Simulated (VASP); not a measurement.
# Zr (P6_3/mmc) in VASP: notebook, part 2 of 2

VASP 6.6.1. Earlier steps stand in the parts before.

## 3. Relaxation of cell and atoms, PBE, target pressure 1.8 GPa, at which the enthalpy is minimised

This run uses another cell than the first one, of 22.97 Å³/atom.

Input file INCAR:

```
SYSTEM = Zr
ALGO = Normal
EDIFF = 1E-6
EDIFFG = -0.005
ENCUT = 600
GGA = PE
IBRION = 2
ISIF = 3
ISMEAR = -1
LASPH = .TRUE.
LCHARG = .FALSE.
LREAL = .FALSE.
LWAVE = .FALSE.
NELM = 80
NSW = 60
PREC = Accurate
PSTRESS = 18.0
SIGMA = 0.05
```

Input file KPOINTS:

```
k-points
0
G
  14 14 8
  0 0 0
```

Input file POSCAR:

```
Zr
1.0
    3.1993371048      0.0000000000      0.0000000000
   -1.5996685524      2.7707072080      0.0000000000
    0.0000000000      0.0000000000      5.1829261098
Zr
2
Direct
    0.3333333333      0.6666666667      0.2500000000
    0.6666666667      0.3333333333      0.7500000000
```

Potentials or basis: VASP PAW PBE potentials, release 64 (Zr_sv).

Started as:

```bash
$ cat potpaw_PBE.64/Zr_sv/POTCAR > POTCAR
$ mpirun -np 1 vasp_std > vasp.out
```

OUTCAR:

```text
SYSTEM = Zr
   EDIFF = 1E-6
   EDIFFG = -0.005
   ENCUT = 600
   GGA = PE
   IBRION = 2
   ISIF = 3
   ISMEAR = -1
   LASPH = .TRUE.
   LREAL = .FALSE.
   NELM = 80
   NSW = 60
   PREC = Accurate
   PSTRESS = 18.0

 ion  position               nearest neighbor table
   1  0.333  0.667  0.250-   2 3.18   2 3.18   2 3.18   2 3.18   2 3.18   2 3.18
   2  0.667  0.333  0.750-   1 3.18   1 3.18   1 3.18   1 3.18   1 3.18   1 3.18

  LATTYP: Found a hexagonal cell.
 ALAT       =     3.1993371048
 C/A-ratio  =     1.6200000000

  Lattice vectors:

 A1 = (   3.1993371048,   0.0000000000,   0.0000000000)
 A2 = (  -1.5996685524,   2.7707072080,   0.0000000000)
 A3 = (   0.0000000000,   0.0000000000,   5.1829261098)

Analysis of symmetry for initial positions (statically):
=====================================================================
 Subroutine PRICEL returns:
 Original cell was already a primitive cell.

 Routine SETGRP: Setting up the symmetry group for a
 hexagonal supercell.

 Subroutine GETGRP returns: Found 24 space group operations
[... 173 lines left out ...]
  Direction    XX          YY          ZZ          XY          YZ          ZX
  --------------------------------------------------------------------------------------
  -------------------------------------------------------------------------------------
  Total        0.5797404      0.5797404      0.3042897      0.0000000      0.0000000      0.0000000
  in kB       20.2170831     20.2170831     10.6113886      0.0000000      0.0000000      0.0000000
  external PRESSURE =      -0.9848150 kB  Pullay stress =      18.0000000 kB
[... 139 lines left out ...]
--------------------------------------- Ionic step        5  -------------------------------------------

 number of electron      24.0000000 magnetization

 Free energy of the ion-electron system (eV)
  ---------------------------------------------------
  ext. energy  EPLUGINS =         0.00000000
  ---------------------------------------------------
  free energy    TOTEN  =       -17.04379101 eV

  energy without entropy =      -17.02584107  energy(sigma->0) =      -17.03481604

 E-fermi :   9.1600     XC(G=0): -11.1443

 val. band max:        9.1596953555   @ k =   0.0000   0.0000   0.5000
 cond. band min:       9.1689251715   @ k =   0.3571   0.2143   0.2500
 fundamental gap:      0.0092298160
 Fermi energy:         9.1600304298

 k-point     1 :       0.0000    0.0000    0.0000
  band No.  band energies     occupation
      1     -39.6624      2.00000
      2     -39.5030      2.00000
      3     -18.2033      2.00000
      4     -17.2957      2.00000
      5     -17.2957      2.00000
      6     -17.1661      2.00000
[... 433 lines left out ...]
      3     -17.9023      2.00000
      4     -17.7383      2.00000
      5     -17.7282      2.00000
      6     -17.6166      2.00000
[... 8 lines left out ...]
     15      10.9152      0.00000
     16      13.3265      0.00000

 [... further k-points ...]

------------------------ aborting loop because EDIFF is reached ----------------------------------------

  FORCE on cell =-STRESS in cart. coord.  units (eV):
  Direction    XX          YY          ZZ          XY          YZ          ZX
  --------------------------------------------------------------------------------------
  -------------------------------------------------------------------------------------
  Total        0.5165217      0.5165217      0.5112339      0.0000000     -0.0000000      0.0000000
  in kB       18.0176561     18.0176561     17.8332035      0.0000000     -0.0000000      0.0000000
  external PRESSURE =      -0.0438281 kB  Pullay stress =      18.0000000 kB
[... 21 lines left out ...]
  energy  without entropy=      -17.0258410690  energy(sigma->0) =      -17.03481604

  enthalpy is  TOTEN    =       -16.5277754185 eV   P V=        0.5160155893

 reached required accuracy - stopping structural energy minimisation
```

OSZICAR:

```text
N       E                     dE             d eps       ncg     rms          rms(c)
DAV:   1     0.242557973262E+03    0.24256E+03   -0.14622E+04  3840   0.166E+03
DAV:   2    -0.192486356893E+01   -0.24448E+03   -0.24215E+03  4864   0.439E+02
DAV:   3    -0.174080992479E+02   -0.15483E+02   -0.15303E+02  7208   0.857E+01
[... 39 lines left out ...]
DAV:   3    -0.170437409734E+02    0.15409E-03   -0.10103E-03  5904   0.238E-01    0.519E-02
DAV:   4    -0.170437680739E+02   -0.27101E-04   -0.49902E-05  4896   0.491E-02    0.212E-02
DAV:   5    -0.170437892211E+02   -0.21147E-04   -0.47498E-05  5688   0.404E-02    0.776E-03
DAV:   6    -0.170437905298E+02   -0.13088E-05   -0.16741E-06  3144   0.109E-02    0.243E-03
DAV:   7    -0.170437910078E+02   -0.47792E-06   -0.17120E-07  2112   0.551E-03
   5 F= -.16527775E+02 E0= -.16518800E+02  d E =-.953766E-04
```

Run time: 4.7 min. Hardware: 1 thread of Oxide Virtual Turin-like, shared host; peak memory 0.21 GiB.

What came out:

* Free energy: -17.0438 eV
* Relaxed volume: 22.97 Å³/atom
* Relaxed cell: a = 3.210 Å, b = 3.210 Å, c = 5.147 Å, α = 90.00°, β = 90.00°, γ = 120.00°
* Space group after relaxing (to 0.1 Å): P6_3/mmc (No. 194)
* Energy change on relaxing (the run minimises the enthalpy): -0.4 meV/atom
* Ionic steps: 5
* Pressure after relaxing: 1.8 GPa
* Band gap on the k mesh: zero (bands 12 and 13 overlap by 1.14 eV)

Step by step:
| step | energy change (eV) | largest force (eV/Å) | pressure (GPa) | volume (Å³) |
| --- | --- | --- | --- | --- |
| 1 | 0.0000 | 0.0000 | 1.70 | 45.94 |
| 2 | 0.0002 | 0.0000 | 1.95 | 45.85 |
| 3 | 0.0005 | 0.0000 | 2.02 | 45.82 |
| 4 | -0.0018 | 0.0000 | 1.59 | 46.02 |
| 5 | -0.0008 | 0.0000 | 1.80 | 45.93 |

Final structure:
```xyz
2
Lattice="3.2100 0.0000 0.0000 -1.6050 2.7799 0.0000 0.0000 0.0000 5.1471" Properties=species:S:1:pos:R:3 pbc="T T T"
Zr    0.0000    1.8533    1.2868
Zr    1.6050    0.9266    3.8604
```

Levels at points of the mesh, in eV from the Fermi level:
```csv
k point,band 10,band 11,band 12,band 13,band 14,band 15
"(0.00, 0.00, 0.00)",-3.08,0.86,0.86,0.95,1.16,1.55
"(0.50, 0.00, 0.00)",-2.54,-2.20,-0.18,0.56,0.75,1.44
"(0.00, 0.00, 0.50)",-3.98,0.00,0.00,0.78,0.78,0.78
"(0.50, 0.00, 0.50)",-2.92,-1.11,-1.11,1.67,1.67,2.25
```

Caveat: the cell is relaxed towards a set pressure, so the run minimises the enthalpy, not the energy.
